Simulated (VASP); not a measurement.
# W in VASP: further runs

The runs below take W through single point, with PBE.

Program: VASP 6.6.1. These are calculated values, not measurements. Logs are shortened: lines on timing, memory, paths and dates and some standing lists are left out, and cuts for length are marked.

### 1 The cell of the first run

The cell holds a slab with vacuum, 5 atoms: a = 4.502 Å, b = 4.502 Å, c = 19.676 Å, α = 90.00°, β = 90.00°, γ = 120.00°.

### 2 Single point, PBE

INCAR reads:

```
SYSTEM = W
ALGO = Normal ; DIPOL = 0.5 0.5 0.500
EDIFF = 1E-6 ; ENCUT = 520
GGA = PE ; IDIPOL = 3
ISIF = 2 ; ISMEAR = -1
LASPH = .TRUE. ; LCHARG = .TRUE.
LDIPOL = .TRUE. ; LELF = .TRUE.
LREAL = .FALSE. ; LVACPOTAV = .TRUE.
LVHAR = .TRUE. ; LWAVE = .FALSE.
NBANDS = 43 ; NELM = 80
PREC = Accurate ; SIGMA = 0.08
```

KPOINTS reads:

```
k-points
0
G
  9 9 1
  0 0 0
```

POSCAR reads:

```
W
1.0
    4.5020337152      0.0000000000      0.0000000000
   -2.2510168576      3.8988755660      0.0000000000
    0.0000000000      0.0000000000     19.6759000000
W
5
Direct
    0.8333333333      0.1666666667      0.4198109027
    0.1666666667      0.8333333333      0.4561351372
    0.5000000000      0.5000000000      0.4999999946
    0.8333333333      0.1666666667      0.5438648734
    0.1666666667      0.8333333333      0.5801890921
```

Potentials or basis: VASP PAW PBE potentials, release 64 (W_sv).

Run with:

```
> cat potpaw_PBE.64/W_sv/POTCAR > POTCAR
> mpirun -np 1 vasp_std > vasp.out
```

OUTCAR:

```text
SYSTEM = W
   EDIFF = 1E-6
   ENCUT = 520
   GGA = PE
   ISIF = 2
   ISMEAR = -1
   LASPH = .TRUE.
   LREAL = .FALSE.
   NELM = 80
   PREC = Accurate

 ion  position               nearest neighbor table
   1  0.833  0.167  0.420-   4 2.44   2 2.70   2 2.70   2 2.70   3 3.04   3 3.04   3 3.04
   2  0.167  0.833  0.456-   5 2.44   1 2.70   1 2.70   1 2.70   3 2.74   3 2.74   3 2.74   4 3.12
                             4 3.12   4 3.12
   3  0.500  0.500  0.500-   2 2.74   2 2.74   2 2.74   4 2.74   4 2.74   4 2.74   1 3.04   1 3.04
                             1 3.04   5 3.04   5 3.04   5 3.04
   4  0.833  0.167  0.544-   1 2.44   5 2.70   5 2.70   5 2.70   3 2.74   3 2.74   3 2.74   2 3.12
                             2 3.12   2 3.12
   5  0.167  0.833  0.580-   2 2.44   4 2.70   4 2.70   4 2.70   3 3.04   3 3.04   3 3.04

  LATTYP: Found a hexagonal cell.
 ALAT       =     4.5020337152
 C/A-ratio  =     4.3704470568

  Lattice vectors:

 A1 = (   4.5020337152,   0.0000000000,   0.0000000000)
 A2 = (  -2.2510168576,   3.8988755660,   0.0000000000)
 A3 = (   0.0000000000,   0.0000000000,  19.6759000000)

Analysis of symmetry for initial positions (statically):
=====================================================================
 Subroutine PRICEL returns:
 Original cell was already a primitive cell.

 Routine SETGRP: Setting up the symmetry group for a
 hexagonal supercell.

 Subroutine GETGRP returns: Found 12 space group operations
 (whereof  4 operations were pure point group operations)
 out of a pool of 24 trial point group operations.

The static configuration has the point symmetry C_2h.
 The point group associated with its full space group is D_3d.

Analysis of symmetry for dynamics (positions and initial velocities):
=====================================================================
 Subroutine PRICEL returns:
 Original cell was already a primitive cell.

 Routine SETGRP: Setting up the symmetry group for a
 hexagonal supercell.

 Subroutine GETGRP returns: Found 12 space group operations
 (whereof  4 operations were pure point group operations)
 out of a pool of 24 trial point group operations.

The dynamic configuration has the point symmetry C_2h.
 The point group associated with its full space group is D_3d.

 Subroutine INISYM returns: Found 12 space group operations
 (whereof  4 operations are pure point group operations),
 and found     1 'primitive' translations

----------------------------------------------------------------------------------------

                                     Primitive cell

  volume of cell :     345.3685

  direct lattice vectors                    reciprocal lattice vectors
     4.502033715  0.000000000  0.000000000     0.222121837  0.128242103  0.000000000
    -2.251016858  3.898875566  0.000000000     0.000000000  0.256484205  0.000000000
     0.000000000  0.000000000 19.675900000     0.000000000  0.000000000  0.050823596

  length of vectors
     4.502033715  4.502033715 19.675900000     0.256484205  0.256484205  0.050823596

  position of ions in fractional coordinates (direct lattice)
     0.833333333  0.166666667  0.419810903
     0.166666667  0.833333333  0.456135137
     0.500000000  0.500000000  0.499999995
     0.833333333  0.166666667  0.543864873
     0.166666667  0.833333333  0.580189092

  ion indices of the primitive-cell ions
   primitive index   ion index
                 1           1
                 2           2
                 3           3
                 4           4
                 5           5

----------------------------------------------------------------------------------------

 KPOINTS: k-points

Automatic generation of k-mesh.
 Grid dimensions read from file:
 generate k-points for:    9    9    1

 Generating k-lattice:

  Cartesian coordinates                     Fractional coordinates (reciprocal lattice)
     0.024680204  0.014249123  0.000000000     0.111111111 -0.000000000  0.000000000
     0.000000000  0.028498245  0.000000000     0.000000000  0.111111111  0.000000000
     0.000000000  0.000000000  0.050823596     0.000000000  0.000000000  1.000000000

  Length of vectors
     0.028498245  0.028498245  0.050823596

  Shift w.r.t. Gamma in fractional coordinates (k-lattice)
     0.000000000  0.000000000  0.000000000

 Subroutine IBZKPT returns following result:
 ===========================================

 Found     12 irreducible k-points:

 Following reciprocal coordinates:
            Coordinates               Weight
  0.000000  0.000000  0.000000      1.000000
  0.111111  0.000000  0.000000      6.000000
  0.222222 -0.000000  0.000000      6.000000
  0.333333 -0.000000  0.000000      6.000000
  0.444444 -0.000000  0.000000      6.000000
  0.111111  0.111111  0.000000      6.000000
  0.222222  0.111111  0.000000     12.000000
  0.333333  0.111111  0.000000     12.000000
  0.444444  0.111111  0.000000      6.000000
  0.222222  0.222222  0.000000      6.000000
  0.333333  0.222222  0.000000     12.000000
  0.333333  0.333333  0.000000      2.000000
   k-points           NKPTS =     12   k-points in BZ     NKDIM =     12   number of bands    NBANDS=     43
   number of dos      NEDOS =    301   number of ions     NIONS =      5
   total plane-waves  NPLWV = 194400
   dimension x,y,z NGX =    36 NGY =   36 NGZ =  150
   dimension x,y,z NGXF=    72 NGYF=   72 NGZF=  300
   ions per type =               5
   NGX,Y,Z   is equivalent  to a cutoff of  13.29, 13.29, 12.67 a.u.
   NGXF,Y,Z  is equivalent  to a cutoff of  26.59, 26.59, 25.35 a.u.
 SYSTEM =  W
   PREC   = accura    normal or accurate (medium, high low for compatibility)
   ISTART =      0    job   : 0-new  1-cont  2-samecut
   ICHARG =      2    charge: 1-file 2-atom 10-const
   ISPIN  =      1    spin polarized calculation?
   LNONCOLLINEAR =      F non collinear calculations
   LSORBIT =      F    spin-orbit coupling
   LASPH  =      T    aspherical Exc in radial PAW
   ENCUT  =  520.0 eV  38.22 Ry    6.18 a.u.   8.37  8.37 36.58*2*pi/ulx,y,z
   NELM   =     80;   NELMIN=  2; NELMDL= -5     # of ELM steps
   EDIFF  = 0.1E-05   stopping-criterion for ELM
   LREAL  =      F    real-space projection
   EDIFFG = 0.1E-04   stopping-criterion for IOM
   NSW    =      0    number of steps for IOM
   IBRION =     -1    ionic relax: 0-MD 1-quasi-New 2-CG
   NFREE  =      0    steps in history (QN), initial steepest desc. (CG)
   ISIF   =      2    stress and relaxation
   ISYM   =      2    0-nonsym 1-usesym 2-fastsym
   POTIM  = 0.5000    time-step for ionic-motion
   TEBEG  =    0.0;   TEEND  =   0.0 temperature during run
   PSTRESS=    0.0 pullay stress
   NELECT =      70.0000    total number of electrons
   NUPDOWN=      -1.0000    fix difference up-down
   EMIN   =  10.00;   EMAX   =-10.00  energy-range for DOS
   EFERMI =   0.00;   METHOD = LEGACY
   ISMEAR =    -1;   SIGMA  =   0.08  broadening in eV -4-tet -1-fermi 0-gaus
   EFERMI_NEDOS =   21; number of points for ismear=-14 and -15
   IALGO  =     38    algorithm
   IMIX   =      4    mixing-type and parameters
     AMIX     =   0.40;   BMIX     =  1.00
     AMIX_MAG =   1.60;   BMIX_MAG =  1.00
  volume/ion in A,a.u.               =      69.07       466.13
  Fermi-wavevector in a.u.,A,eV,Ry     =   0.961642  1.817239 12.582051  0.924755
  Thomas-Fermi vector in A             =   2.091031
   LORBIT       =      0    0 simple, 1 ext, 2 COOP (PROOUT), +10 PAW based schemes
   GGA     = PE    functional components
   LHFCALC =     F    Hartree Fock is set to
   AEXX    =    0.0000 exact exchange contribution
   IVDW    =     0    specifies the selected vdW correction
   LEPSILON=     F    determine dielectric tensor
   LRPA    =     F    only Hartree local field effects (RPA)
 non-spin polarized calculation
  energy-cutoff  :      520.00
  volume of cell :      345.37
 maximum number of plane-waves:      9379
 NGX is ok and might be reduce to    36

 dipolmoment           0.000000      0.000000     -0.000000 electrons x Angstroem

 number of electron      69.9999997 magnetization

 dipolmoment           0.000000      0.000000      0.000000 electrons x Angstroem

 Free energy of the ion-electron system (eV)
  ---------------------------------------------------
  ext. energy  EPLUGINS =         0.00000000
  ---------------------------------------------------
  free energy    TOTEN  =       -57.13619642 eV

  energy without entropy =      -57.06547365  energy(sigma->0) =      -57.10083503

 E-fermi :  -0.3396     XC(G=0):  -4.2675

 val. band max:       -0.4357792294   @ k =   0.2222   0.2222   0.0000
 cond. band min:      -0.3328001397   @ k =   0.3333   0.3333   0.0000
 fundamental gap:      0.1029790897
 Fermi energy:        -0.3395691279

 k-point     1 :       0.0000    0.0000    0.0000
  band No.  band energies     occupation
      1     -74.7450      2.00000
      2     -74.3370      2.00000
      3     -74.2905      2.00000
      4     -74.0845      2.00000
      5     -74.0464      2.00000
      6     -39.2615      2.00000
[... 35 lines left out ...]
     42       2.0957      0.00000
     43       2.0957      0.00000

 k-point     2 :       0.1111    0.0000    0.0000
  band No.  band energies     occupation
      1     -74.7441      2.00000
      2     -74.3353      2.00000
      3     -74.2907      2.00000
      4     -74.0848      2.00000
      5     -74.0485      2.00000
      6     -39.2833      2.00000
[... 35 lines left out ...]
     42       2.0914      0.00000
     43       2.1756      0.00000

 k-point     3 :       0.2222   -0.0000    0.0000
  band No.  band energies     occupation
      1     -74.7421      2.00000
      2     -74.3305      2.00000
      3     -74.2915      2.00000
      4     -74.0853      2.00000
      5     -74.0544      2.00000
      6     -39.3332      2.00000
[... 35 lines left out ...]
     42       2.1297      0.00000
     43       2.2941      0.00000

 k-point     4 :       0.3333   -0.0000    0.0000
  band No.  band energies     occupation
      1     -74.7398      2.00000
      2     -74.3235      2.00000
      3     -74.2938      2.00000
      4     -74.0847      2.00000
      5     -74.0623      2.00000
      6     -39.3793      2.00000
[... 35 lines left out ...]
     42       2.2234      0.00000
     43       2.2679      0.00000

 k-point     5 :       0.4444   -0.0000    0.0000
  band No.  band energies     occupation
      1     -74.7383      2.00000
      2     -74.3171      2.00000
      3     -74.2971      2.00000
      4     -74.0828      2.00000
      5     -74.0691      2.00000
      6     -39.4044      2.00000
[... 35 lines left out ...]
     42       2.2369      0.00000
     43       2.4389      0.00000

 k-point     6 :       0.1111    0.1111    0.0000
  band No.  band energies     occupation
      1     -74.7427      2.00000
      2     -74.3320      2.00000
      3     -74.2912      2.00000
      4     -74.0852      2.00000
      5     -74.0526      2.00000
      6     -39.3175      2.00000
[... 35 lines left out ...]
     42       2.0673      0.00000
     43       2.2802      0.00000

 k-point     7 :       0.2222    0.1111    0.0000
  band No.  band energies     occupation
      1     -74.7406      2.00000
      2     -74.3259      2.00000
      3     -74.2928      2.00000
      4     -74.0852      2.00000
      5     -74.0595      2.00000
      6     -39.3618      2.00000
[... 35 lines left out ...]
     42       2.0492      0.00000
     43       2.1002      0.00000

 k-point     8 :       0.3333    0.1111    0.0000
  band No.  band energies     occupation
      1     -74.7387      2.00000
      2     -74.3187      2.00000
      3     -74.2961      2.00000
      4     -74.0836      2.00000
      5     -74.0671      2.00000
      6     -39.3936      2.00000
[... 35 lines left out ...]
     42       1.8022      0.00000
     43       2.2056      0.00000

 k-point     9 :       0.4444    0.1111    0.0000
  band No.  band energies     occupation
      1     -74.7380      2.00000
      2     -74.3146      2.00000
      3     -74.2986      2.00000
      4     -74.0819      2.00000
      5     -74.0713      2.00000
      6     -39.4046      2.00000
[... 35 lines left out ...]
     42       1.7117      0.00000
     43       2.3711      0.00000

 k-point    10 :       0.2222    0.2222    0.0000
  band No.  band energies     occupation
      1     -74.7388      2.00000
      2     -74.3193      2.00000
      3     -74.2958      2.00000
      4     -74.0840      2.00000
      5     -74.0664      2.00000
      6     -39.3848      2.00000
[... 35 lines left out ...]
     42       1.4222      0.00000
     43       2.0738      0.00000

 k-point    11 :       0.3333    0.2222    0.0000
  band No.  band energies     occupation
      1     -74.7377      2.00000
      2     -74.3125      2.00000
      3     -74.3001      2.00000
      4     -74.0814      2.00000
      5     -74.0727      2.00000
      6     -39.3952      2.00000
[... 35 lines left out ...]
     42       1.4908      0.00000
     43       2.0288      0.00000

 k-point    12 :       0.3333    0.3333    0.0000
  band No.  band energies     occupation
      1     -74.7374      2.00000
      2     -74.3058      2.00000
      3     -74.3058      2.00000
      4     -74.0777      2.00000
      5     -74.0777      2.00000
      6     -39.3836      2.00000
[... 35 lines left out ...]
     42       1.8606      0.00000
     43       1.8615      0.00000

------------------------ aborting loop because EDIFF is reached ----------------------------------------

  FORCE on cell =-STRESS in cart. coord.  units (eV):
  Direction    XX          YY          ZZ          XY          YZ          ZX
  --------------------------------------------------------------------------------------
  -------------------------------------------------------------------------------------
  Total       -2.3672603     -2.3672603      0.4087310     -0.0000000      0.0000000      0.0000000
  in kB      -10.9818085    -10.9818085      1.8961186     -0.0000000      0.0000000      0.0000000
  external PRESSURE =      -6.6891662 kB  Pullay stress =       0.0000000 kB

 VOLUME and BASIS-vectors are now :
 -----------------------------------------------------------------------------
  energy-cutoff  :      520.00
  volume of cell :      345.37
      direct lattice vectors                 reciprocal lattice vectors
     4.502033715  0.000000000  0.000000000     0.222121837  0.128242103  0.000000000
    -2.251016858  3.898875566  0.000000000     0.000000000  0.256484205  0.000000000
     0.000000000  0.000000000 19.675900000     0.000000000  0.000000000  0.050823596

 POSITION                                       TOTAL-FORCE (eV/Angst)
 -----------------------------------------------------------------------------------
      3.37653      0.64981      8.26016        -0.000000      0.000000     -0.102240
     -1.12551      3.24906      8.97487         0.000000     -0.000000     -0.078903
      1.12551      1.94944      9.83795        -0.000000     -0.000000      0.000000
      3.37653      0.64981     10.70103        -0.000000      0.000000      0.078903
     -1.12551      3.24906     11.41574        -0.000000     -0.000000      0.102240
 -----------------------------------------------------------------------------------
    total drift:                               -0.000001      0.000001      0.000003

  FREE ENERGIE OF THE ION-ELECTRON SYSTEM (eV)
  ---------------------------------------------------
  free  energy   TOTEN  =       -57.1361964151 eV

  energy  without entropy=      -57.0654736453  energy(sigma->0) =      -57.10083503

 vacuum level on the upper side and lower side of the slab         3.567         3.567
```

It took 6.9 min on 1 thread of Intel Xeon Platinum 8375C at 2.90GHz (Ice Lake), shared host; peak memory 0.49 GiB.

Results:

```
Free energy   : -57.1362 eV
Largest force : 0.102 eV/Å
```

Forces on the atoms (eV/Å):
```
W    0.000  0.000 -0.102
W    0.000  0.000 -0.079
W    0.000  0.000  0.000
W    0.000  0.000  0.079
W    0.000  0.000  0.102
```

Caveat: spin-orbit coupling is left out, which moves the levels of the heavy elements.

### 3 Single point, PBE

INCAR reads:

```
PREC = Accurate
ENCUT = 520
EDIFF = 1E-7
ISMEAR = -1
SIGMA = 0.08
LREAL = False
LASPH = True
NELM = 80
ALGO = Normal
ISIF = 2
LWAVE = False
LCHARG = False
GGA = PE
NBANDS = 43
```

KPOINTS reads:

```
regular mesh
0
Gamma
  9 9 1
```

POSCAR is that of step 2.

Potentials or basis: VASP PAW PBE potentials, release 64 (W_sv).

Run with:

```
> cat potpaw_PBE.64/W_sv/POTCAR > POTCAR
> mpirun -np 1 vasp_std > vasp.out
```

OUTCAR:

```text
PREC = Accurate
   ENCUT = 520
   EDIFF = 1E-7
   ISMEAR = -1
   LREAL = False
   LASPH = True
   NELM = 80
   ISIF = 2
   GGA = PE

 ion  position               nearest neighbor table
   1  0.833  0.167  0.420-   4 2.44   2 2.70   2 2.70   2 2.70   3 3.04   3 3.04   3 3.04
   2  0.167  0.833  0.456-   5 2.44   1 2.70   1 2.70   1 2.70   3 2.74   3 2.74   3 2.74   4 3.12
                             4 3.12   4 3.12
   3  0.500  0.500  0.500-   2 2.74   2 2.74   2 2.74   4 2.74   4 2.74   4 2.74   1 3.04   1 3.04
                             1 3.04   5 3.04   5 3.04   5 3.04
[... 747 lines left out ...]
  -------------------------------------------------------------------------------------
  Total       -2.3671700     -2.3671700      0.4088578      0.0000000     -0.0000000      0.0000000
  in kB      -10.9813896    -10.9813896      1.8967067      0.0000000     -0.0000000      0.0000000
  external PRESSURE =      -6.6886908 kB  Pullay stress =       0.0000000 kB

 VOLUME and BASIS-vectors are now :
 -----------------------------------------------------------------------------
  energy-cutoff  :      520.00
  volume of cell :      345.37
      direct lattice vectors                 reciprocal lattice vectors
     4.502033715  0.000000000  0.000000000     0.222121837  0.128242103  0.000000000
    -2.251016858  3.898875566  0.000000000     0.000000000  0.256484205  0.000000000
     0.000000000  0.000000000 19.675900000     0.000000000  0.000000000  0.050823596

 POSITION                                       TOTAL-FORCE (eV/Angst)
 -----------------------------------------------------------------------------------
      3.37653      0.64981      8.26016         0.000000     -0.000000     -0.102242
     -1.12551      3.24906      8.97487        -0.000000      0.000000     -0.078922
      1.12551      1.94944      9.83795        -0.000000      0.000000      0.000000
      3.37653      0.64981     10.70103         0.000000     -0.000000      0.078922
     -1.12551      3.24906     11.41574         0.000000      0.000000      0.102242
 -----------------------------------------------------------------------------------
    total drift:                               -0.000001      0.000001      0.000003

  FREE ENERGIE OF THE ION-ELECTRON SYSTEM (eV)
  ---------------------------------------------------
  free  energy   TOTEN  =       -57.1361964978 eV

  energy  without entropy=      -57.0654737541  energy(sigma->0) =      -57.10083513
```

It took 7.4 min on 1 thread of Intel Xeon Platinum 8375C at 2.90GHz (Ice Lake), shared host; peak memory 0.47 GiB.

What came out:

- Free energy: -57.1362 eV
- Largest force: 0.102 eV/Å

Forces on the atoms (eV/Å):
```
W    0.000  0.000 -0.102
W    0.000  0.000 -0.079
W    0.000  0.000  0.000
W    0.000  0.000  0.079
W    0.000  0.000  0.102
```

Levels at points of the mesh, in eV from the Fermi level:
```csv
k point,band 31,band 32,band 33,band 34,band 35,band 36,band 37,band 38,band 39,band 40
"(0.00, 0.00, 0.00)",-1.61,-1.52,-1.52,-1.02,-1.02,0.16,1.20,1.20,1.53,1.53
```

Caveat: there is no dipole correction, which matters where the two faces differ; spin-orbit coupling is left out, which moves the levels of the heavy elements.
